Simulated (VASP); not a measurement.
Crystal: BeSe3.

```xyz
4
Lattice="-2.9853 2.9853 2.9853 2.9853 -2.9853 2.9853 2.9853 2.9853 -2.9853" Properties=species:S:1:pos:R:3 pbc="T T T"
Be    0.0000    0.0000    0.0000
Se    2.9853    0.0000    0.0000
Se    0.0000    2.9853    0.0000
Se    0.0000    0.0000    2.9853
```

The cell was generated, and may not be a known phase.

- Program: VASP 6.6.1
- Task: relaxation of cell and atoms
- Functional: PBE
- Potentials or basis: VASP PAW PBE potentials, release 64 (Be, Se)
- Cutoff: 600 eV
- k mesh: 5 × 5 × 5
- Occupations: gaussian, width 0.2 eV
- Spin: no spin polarisation

At the start: pressure -11.6 GPa; volume 26.60 Å³/atom.

Task: Where does the relaxation end?

Result: Over 3 steps the energy falls by 361.1 meV/atom and the volume is 19.24 Å³/atom (-27.7 %); space group Im-3m (No. 229, to 0.1 Å) before and after.

The path:
```tsv
step	energy change (eV)	largest force (eV/Å)	pressure (GPa)	volume (Å³)
1	0.0000	0.0000	-11.61	106.42
2	-1.4255	0.0000	-2.27	79.40
3	-1.4443	0.0000	-0.14	76.96
```

Final structure:
```yaml
crystal:
  lattice:
    - [-2.67962, 2.67962, 2.67962]
    - [2.67962, -2.67962, 2.67962]
    - [2.67962, 2.67962, -2.67962]
  atoms:
    - { symbol: Be, position: [0.00000, 0.00000, 0.00000] }
    - { symbol: Se, position: [0.00000, 0.50000, 0.50000] }
    - { symbol: Se, position: [0.50000, 0.00000, 0.50000] }
    - { symbol: Se, position: [0.50000, 0.50000, 0.00000] }
```

Caveat: the volume moved by over 15 % at a fixed basis, so the end points are rough.

Cost: the PBE cell relaxation behind this (4 atoms in its input) took 98 s (wall time) on one MPI rank of Intel Xeon 8481C. Launch command: `mpirun -np 1 vasp_std > vasp.out`. The host was shared with other jobs, which can slow a run.
